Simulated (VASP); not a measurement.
Runs of VASP 6.6.1 on C. The structure is that of space group Fm-3m (No. 225), or close to it. The cells are those of the table. 

```tsv
task	level	potentials or basis	cell	cutoff (eV)	gap on the mesh (eV)	pressure (GPa)
single point	LDA	VASP PAW LDA potentials, release 64 (C)	a = 2.211 Å, angles 60.0°, 1 atom	600	none	-15.4
electric field gradients	r2SCAN	VASP PAW PBE potentials, release 64 (C)	a = 2.182 Å, angles 60.0°, 1 atom	520	none	2.1
single point	r2SCAN	VASP PAW PBE potentials, release 64 (C)	a = 2.182 Å, angles 60.0°, 1 atom	660	none	1.8
single point	LDA	VASP PAW LDA potentials, release 64 (C)	a = 2.182 Å, angles 60.0°, 1 atom	520	none	-9.7
electric field gradients	PBEsol	VASP PAW PBE potentials, release 64 (C)	a = 2.153 Å, angles 60.0°, 1 atom	520	none	(b)
single point	r2SCAN	VASP PAW PBE potentials, release 64 (C)	a = 2.211 Å, angles 60.0°, 1 atom	660	none	-4.1
electric field gradients	r2SCAN	VASP PAW PBE potentials, release 64 (C)	a = 2.211 Å, angles 60.0°, 1 atom	580	none	-4.0
single point	PBEsol	VASP PAW PBE potentials, release 64 (C)	a = 2.182 Å, angles 60.0°, 1 atom	520	none	(a)
electric field gradients	LDA	VASP PAW LDA potentials, release 64 (C)	a = 2.182 Å, angles 60.0°, 1 atom	520	none	-9.7
```

Alike in all rows: no spin polarisation; k mesh 16 × 16 × 16; smearing fermi-dirac 0.03 eV.

Task: Fill in the values left out.

Result: (a) -6.9; (b) 0.0.

Caveats: the PAW data sets were made with another functional, which shifts forces and pressure a little (some runs).

A gap of «none» marks levels without a gap at the run's occupations.

Run times: 9 timed runs behind this needed 3.5 to 29 s of wall time each (median 5 s), on one MPI rank of AMD EPYC 9R45 (Zen 5) or Intel Xeon Platinum 8259CL (Skylake/Cascade Lake). Among them: LDA single point (2 runs), 4.2 to 4.4 s each; PBEsol single point, 5 s; r2SCAN single point (2 runs), 22 to 27 s each. Launch command: `mpirun -np 1 vasp_std > vasp.out`. Each time covers all that its run computed. The hosts were shared, so the times are rough.
